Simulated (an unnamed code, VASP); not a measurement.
**Two plane-wave programs on NaCl**

```xyz
2
Lattice="0.0000 2.8100 2.8100 2.8100 0.0000 2.8100 2.8100 2.8100 0.0000" Properties=species:S:1:pos:R:3 pbc="T T T"
Na    0.0000    0.0000    0.0000
Cl    2.8100    2.8100    2.8100
```

Alike in both runs: task single point; functional r2SCAN; dispersion rVV10; k mesh 6 × 6 × 6; occupations gaussian, width 0.1 eV; no spin polarisation.

|  | VASP | unnamed code |
| --- | --- | --- |
| version | VASP 6.6.1 | unnamed code |
| potentials or method | VASP PAW PBE potentials, release 64 (Na_pv, Cl) | scalar-relativistic, plane waves, PAW |
| plane-wave cutoff (eV) | 520 | 500 |
| valence electrons in the cell | 14 | 16 |

```tsv
	VASP	unnamed code	unnamed code less VASP
gap on the k mesh at the Fermi level (eV)	5.88	5.86	-0.021
least direct gap on the mesh (eV)	5.88	5.86	-0.021
pressure (GPa)	-1.0	-0.8	+0.22
```

VASP's potentials were made for PBE, not for r2SCAN. VASP's potentials hold 14 valence electrons a cell and the unnamed code's 16, so a difference there can come from the potentials and not from the codes.

How long it took:

- unnamed code: 5.6 s of wall time on 1 thread of an Arm Neoverse V2, started by `dft run input.yaml --threads 1 --pin off --max-ram 3072MiB --backend cpu --events-out ev --progress --plain --runs-dir out`.

Each run was timed once on a shared host, so it is rough. A time includes anything else that the run computed. The unnamed code was a development build.
